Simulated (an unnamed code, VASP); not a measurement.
## One calculation of LiBr, two programs

File INCAR:

```
SYSTEM = LiBr
ALGO = Normal
EDIFF = 1E-6
ENCUT = 750
GGA = PS
GGA_COMPAT = .False.
ISIF = 2
ISMEAR = 0
LASPH = .True.
LCHARG = .False.
LREAL = .False.
LWAVE = .False.
NBANDS = 12
NELM = 120
PREC = Accurate
SIGMA = 0.05
```

KPOINTS

```
k-points
0
Gamma
  8 8 8
  0 0 0
```

File POSCAR:

```
LiBr
1.0
    0.0000000000      2.6319528451      2.6319528451
    2.6319528451      0.0000000000      2.6319528451
    2.6319528451      2.6319528451      0.0000000000
Li Br
1 1
Direct
    0.0000000000      0.0000000000      0.0000000000
    0.5000000000      0.5000000000      0.5000000000
```

Input for the unnamed code:

```yaml
crystal:
  lattice:
    - [0.0, 2.6319528451, 2.6319528451]
    - [2.6319528451, 0.0, 2.6319528451]
    - [2.6319528451, 2.6319528451, 0.0]
  atoms:
    - { symbol: Li, position: [0.0, 0.0, 0.0] }
    - { symbol: Br, position: [0.5, 0.5, 0.5] }
basis:
  ecutwfc: 520.0
kpoints:
  mp_grid: { grid: [8, 8, 8] }
hamiltonian:
  xc: pbesol
  pseudopotentials: { kind: paw }
scf:
  occupations: { method: gaussian, width: 0.05 }
output:
  forces: true
  stress: true
  eigenvalues: true
```

Alike in both runs: task single point; functional PBEsol; k mesh 8 × 8 × 8; occupations gaussian, width 0.05 eV; no spin polarisation.

|  | VASP | unnamed code |
| --- | --- | --- |
| version | VASP 6.6.1 | unnamed code |
| potentials or method | VASP PAW PBE potentials, release 64 (Li_sv, Br), cutoff 750 eV | scalar-relativistic, plane waves, PAW |
| valence electrons in the cell | 10 | 10 |

```csv
,VASP,unnamed code,unnamed code less VASP
gap on the k mesh at the Fermi level (eV),5.40,5.40,-0.002
least direct gap on the mesh (eV),5.40,5.40,-0.002
pressure (GPa),2.8,2.9,+0.01
```

VASP's potentials were made for PBE, not for PBEsol.

How long it took:

|  | unnamed code | VASP |
| --- | --- | --- |
| wall time | 1.9 s | not given |
| run on | 1 thread | 1 core |
| processor | Arm Neoverse N1 | Intel Xeon Platinum 8488C (Sapphire Rapids) |
| launch command | `dft run input.yaml --threads 1 --pin off --max-ram 2048MiB --backend cpu --events-out ev --progress --plain --runs-dir out` | `mpirun -np 1 vasp_std > vasp.out` |

Each time is that of a single run on a host shared with other jobs, which can slow it. A run may also have computed things that aren't shown. The unnamed code was a development build. These times show the scale of the cost.
